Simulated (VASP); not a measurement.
Crystal: K.

```
K
1.0
     0.00000    2.52400    2.52400
     2.52400    0.00000    2.52400
     2.52400    2.52400    0.00000
K
1
Cartesian
  0.0000 0.0000 0.0000
```

This isn't the form of K at room conditions, which is bcc.

| Property | Result |
| --- | --- |
| Program | VASP 6.6.1 |
| Task | relaxation of cell and atoms |
| Functional | LDA |
| Potentials or basis | VASP PAW LDA potentials, release 64 (K_sv) |
| Cutoff | 600 eV |
| k mesh | 16 × 16 × 16 |
| Occupations | fermi-dirac, width 0.05 eV |
| Spin | no spin polarisation |

At the start: pressure 10.6 GPa; volume 32.16 Å³/atom.

Q: Where does the relaxation end?

A: Over 5 steps the energy falls by 636.4 meV/atom and the volume is 63.75 Å³/atom (+98.2 %); space group Fm-3m (No. 225, to 0.1 Å) before and after.

Step by step:
```tsv
step	energy change (eV)	largest force (eV/Å)	pressure (GPa)	volume (Å³)
1	0.0000	0.0000	10.57	32.16
2	-0.4560	0.0000	3.76	43.08
3	-0.6132	0.0000	0.93	54.98
4	-0.6345	0.0000	0.23	61.15
5	-0.6364	0.0000	0.00	63.75
```

Final structure:
```cif
data_structure
_symmetry_space_group_name_H-M 'P 1'
_symmetry_Int_Tables_number 1
_cell_length_a 4.4840
_cell_length_b 4.4840
_cell_length_c 4.4840
_cell_angle_alpha 60.000
_cell_angle_beta 60.000
_cell_angle_gamma 60.000
_cell_volume 63.75
loop_
_atom_site_label
_atom_site_type_symbol
_atom_site_fract_x
_atom_site_fract_y
_atom_site_fract_z
_atom_site_occupancy
K1 K 0.00000 0.00000 0.00000 1
```

Caveat: the volume moved by over 15 % at a fixed basis, so the end points are rough.

The LDA cell relaxation behind this took 3.8 min of wall time on one MPI rank of AMD EPYC 9755. The command was `mpirun -np 1 vasp_std > vasp.out`. The host was shared with other jobs, which can slow a run.
